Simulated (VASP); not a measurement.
# V (Im-3m) in VASP: a series of runs

The runs below take V through single point, with PBE.

Everything below comes from runs of VASP 6.6.1. Logs are shortened: lines on timing, memory, paths and dates and some standing lists are left out, and cuts for length are marked.

## 1. The cell of the first run

The structure is cubic, space group Im-3m (No. 229). The conventional cell has a = 2.357 Å, b = 2.357 Å, c = 2.357 Å, α = 90.00°, β = 90.00°, γ = 90.00°. Within 2.7 Å of V (site symmetry m-3m) lie 14 V at 2.04 to 2.36 Å.

## 2. Single point, PBE

Input file INCAR:

```
SYSTEM = V
PREC = Accurate
ENCUT = 500
EDIFF = 1E-6
ISMEAR = -1
SIGMA = 0.08
LREAL = .False.
LASPH = .True.
NELM = 120
ALGO = Normal
ISIF = 2
LWAVE = .False.
LCHARG = .False.
GGA = PE
NBANDS = 12
GGA_COMPAT = .False.
```

Input file KPOINTS:

```
regular mesh
0
Gamma
  23 23 23
  0 0 0
```

Input file POSCAR:

```
V
1.0
   -1.1783391583      1.1783391583      1.1783391583
    1.1783391583     -1.1783391583      1.1783391583
    1.1783391583      1.1783391583     -1.1783391583
V
1
Direct
    0.0000000000      0.0000000000      0.0000000000
```

Potentials or basis: VASP PAW PBE potentials, release 64 (V_sv).

The run is started by

```sh
cat potpaw_PBE.64/V_sv/POTCAR > POTCAR
mpirun -np 1 vasp_std > vasp.out
```

OUTCAR:

```text
SYSTEM = V
   PREC = Accurate
   ENCUT = 500
   EDIFF = 1E-6
   ISMEAR = -1
   LREAL = .False.
   LASPH = .True.
   NELM = 120
   ISIF = 2
   GGA = PE

 ion  position               nearest neighbor table
   1  0.000  0.000  0.000-

  LATTYP: Found a body centered cubic cell.
 ALAT       =     2.3566783166

  Lattice vectors:

 A1 = (  -1.1783391583,   1.1783391583,   1.1783391583)
 A2 = (   1.1783391583,  -1.1783391583,   1.1783391583)
 A3 = (   1.1783391583,   1.1783391583,  -1.1783391583)

Analysis of symmetry for initial positions (statically):
=====================================================================
 Subroutine PRICEL returns:
 Original cell was already a primitive cell.

 Routine SETGRP: Setting up the symmetry group for a
 body centered cubic supercell.

 Subroutine GETGRP returns: Found 48 space group operations
 (whereof 48 operations were pure point group operations)
 out of a pool of 48 trial point group operations.

The static configuration has the point symmetry O_h .

Analysis of symmetry for dynamics (positions and initial velocities):
=====================================================================
 Subroutine PRICEL returns:
 Original cell was already a primitive cell.

 Routine SETGRP: Setting up the symmetry group for a
 body centered cubic supercell.

 Subroutine GETGRP returns: Found 48 space group operations
 (whereof 48 operations were pure point group operations)
 out of a pool of 48 trial point group operations.

The dynamic configuration has the point symmetry O_h .

 Subroutine INISYM returns: Found 48 space group operations
 (whereof 48 operations are pure point group operations),
 and found     1 'primitive' translations

----------------------------------------------------------------------------------------

                                     Primitive cell

  volume of cell :       6.5444

  direct lattice vectors                    reciprocal lattice vectors
    -1.178339158  1.178339158  1.178339158     0.000000000  0.424326049  0.424326049
     1.178339158 -1.178339158  1.178339158     0.424326049  0.000000000  0.424326049
     1.178339158  1.178339158 -1.178339158     0.424326049  0.424326049  0.000000000

  length of vectors
     2.040943291  2.040943291  2.040943291     0.600087654  0.600087654  0.600087654

[... 82 lines left out ...]
   IBRION =     -1    ionic relax: 0-MD 1-quasi-New 2-CG
   NFREE  =      0    steps in history (QN), initial steepest desc. (CG)
   ISIF   =      2    stress and relaxation
   ISYM   =      2    0-nonsym 1-usesym 2-fastsym
   POTIM  = 0.5000    time-step for ionic-motion
   TEBEG  =    0.0;   TEEND  =   0.0 temperature during run
   PSTRESS=    0.0 pullay stress
   NELECT =      13.0000    total number of electrons
   NUPDOWN=      -1.0000    fix difference up-down
   EMIN   =  10.00;   EMAX   =-10.00  energy-range for DOS
   EFERMI =   0.00;   METHOD = LEGACY
   ISMEAR =    -1;   SIGMA  =   0.08  broadening in eV -4-tet -1-fermi 0-gaus
   EFERMI_NEDOS =   21; number of points for ismear=-14 and -15
   IALGO  =     38    algorithm
   IMIX   =      4    mixing-type and parameters
     AMIX     =   0.40;   BMIX     =  1.00
     AMIX_MAG =   1.60;   BMIX_MAG =  1.00
  volume/ion in A,a.u.               =       6.54        44.16
  Fermi-wavevector in a.u.,A,eV,Ry     =   2.057938  3.888939 57.622159  4.235109
  Thomas-Fermi vector in A             =   3.058934
   LORBIT       =      0    0 simple, 1 ext, 2 COOP (PROOUT), +10 PAW based schemes
   GGA     = PE    functional components
   LHFCALC =     F    Hartree Fock is set to
   AEXX    =    0.0000 exact exchange contribution
   IVDW    =     0    specifies the selected vdW correction
   LEPSILON=     F    determine dielectric tensor
   LRPA    =     F    only Hartree local field effects (RPA)
 non-spin polarized calculation
  energy-cutoff  :      500.00
  volume of cell :        6.54
 maximum number of plane-waves:       177
   NGX =  7   NGY =  7   NGZ =  7

 number of electron      13.0000008 magnetization

 Free energy of the ion-electron system (eV)
  ---------------------------------------------------
  ext. energy  EPLUGINS =         0.00000000
  ---------------------------------------------------
  free energy    TOTEN  =        -3.03890937 eV

  energy without entropy =       -3.02461667  energy(sigma->0) =       -3.03176302

 E-fermi :  22.6483     XC(G=0): -17.3715

 val. band max:       22.6331270990   @ k =  -0.1739   0.2174   0.1304
 cond. band min:      22.6570589915   @ k =  -0.3478   0.3913   0.2174
 fundamental gap:      0.0239318925
 Fermi energy:        22.6483062175

 k-point     1 :       0.0000    0.0000    0.0000
  band No.  band energies     occupation
      1     -43.1890      2.00000
      2     -12.3849      2.00000
      3     -12.3849      2.00000
      4     -12.3849      2.00000
      5      16.8563      2.00000
      6      21.7642      1.99997
      7      21.7642      1.99997
      8      21.7642      1.99997
      9      26.3928      0.00000
     10      26.3928      0.00000
     11      47.9848      0.00000
     12      47.9848      0.00000
[... 331 lines left out ...]
 k-point    24 :       0.0870    0.0870    0.0000
  band No.  band energies     occupation
      1     -42.7430      2.00000
      2     -13.8294      2.00000
      3     -12.7126      2.00000
      4     -12.5263      2.00000
      5      18.3859      2.00000
      6      21.0273      2.00000
      7      21.1798      2.00000
      8      23.6513      0.00001
      9      25.3062      0.00000
     10      26.6172      0.00000
     11      48.9135      0.00000
     12      49.9553      0.00000

 [... further k-points ...]

------------------------ aborting loop because EDIFF is reached ----------------------------------------

  FORCE on cell =-STRESS in cart. coord.  units (eV):
  Direction    XX          YY          ZZ          XY          YZ          ZX
  --------------------------------------------------------------------------------------
  -------------------------------------------------------------------------------------
  Total       19.7178835     19.7178835     19.7178835      0.0000000      0.0000000     -0.0000000
  in kB     4827.2518292   4827.2518292   4827.2518292      0.0000000      0.0000000     -0.0000000
  external PRESSURE =    4827.2518292 kB  Pullay stress =       0.0000000 kB

 VOLUME and BASIS-vectors are now :
 -----------------------------------------------------------------------------
  energy-cutoff  :      500.00
  volume of cell :        6.54
      direct lattice vectors                 reciprocal lattice vectors
    -1.178339158  1.178339158  1.178339158     0.000000000  0.424326049  0.424326049
     1.178339158 -1.178339158  1.178339158     0.424326049  0.000000000  0.424326049
     1.178339158  1.178339158 -1.178339158     0.424326049  0.424326049  0.000000000

 POSITION                                       TOTAL-FORCE (eV/Angst)
 -----------------------------------------------------------------------------------
      0.00000      0.00000      0.00000        -0.000000     -0.000000      0.000000
 -----------------------------------------------------------------------------------
    total drift:                                0.000000      0.000000     -0.000000

  FREE ENERGIE OF THE ION-ELECTRON SYSTEM (eV)
  ---------------------------------------------------
  free  energy   TOTEN  =        -3.0389093701 eV

  energy  without entropy=       -3.0246166734  energy(sigma->0) =       -3.03176302
```

It took 16 s on 1 thread of Intel Xeon 8481C, shared host; peak memory 0.14 GiB.

What came out:

- Free energy: -3.0389 eV
- Pressure: 482.7 GPa
- Band gap on the k mesh: zero (an odd number of electrons rules out a gap without spin polarisation)

Caveat: atoms lie so close that the PAW spheres overlap strongly, which falsifies energies and pressures; the cell stands under pressure.

## 3. Single point, PBE (6.56 Å³/atom)

This run uses another cell than the first one, of 6.56 Å³/atom.

Input file INCAR:

```
PREC = Accurate ; ENCUT = 500
EDIFF = 1E-6 ; ISMEAR = -1
SIGMA = 0.08 ; LREAL = False
LASPH = True ; NELM = 120
ALGO = Normal ; ISIF = 2
LWAVE = False ; LCHARG = False
GGA = PE ; NBANDS = 12
GGA_COMPAT = False
```

Input file KPOINTS:

```
Automatic mesh
0
Gamma
  23 23 23
```

Input file POSCAR:

```
V
1.0
   -1.1793264548      1.1793264548      1.1793264548
    1.1793264548     -1.1793264548      1.1793264548
    1.1793264548      1.1793264548     -1.1793264548
V
1
Direct
    0.0000000000      0.0000000000      0.0000000000
```

Potentials or basis: VASP PAW PBE potentials, release 64 (V_sv).

The run is started by

```sh
cat potpaw_PBE.64/V_sv/POTCAR > POTCAR
mpirun -np 1 vasp_std > vasp.out
```

Run time: 18 s. Hardware: 1 thread of Intel Xeon 8481C, shared host; peak memory 0.14 GiB.

Results (log left out):

| Item | Value |
| --- | --- |
| Free energy | -3.0884 eV |
| Pressure | 478.8 GPa |
| Band gap on the k mesh | zero (an odd number of electrons rules out a gap without spin polarisation) |

Levels at points of the mesh, in eV from the Fermi level:
```
           k point  band 2  band 3  band 4  band 5  band 6  band 7  band 8  band 9  band 10  band 11
(0.00, 0.00, 0.00)  -35.04  -35.04  -35.04   -5.81   -0.87   -0.87   -0.87    3.75     3.75    25.33
```

Caveat: atoms lie so close that the PAW spheres overlap strongly, which falsifies energies and pressures; the cell stands under pressure.

The gap in the log of VASP goes by the Fermi energy; the results here count the filled bands.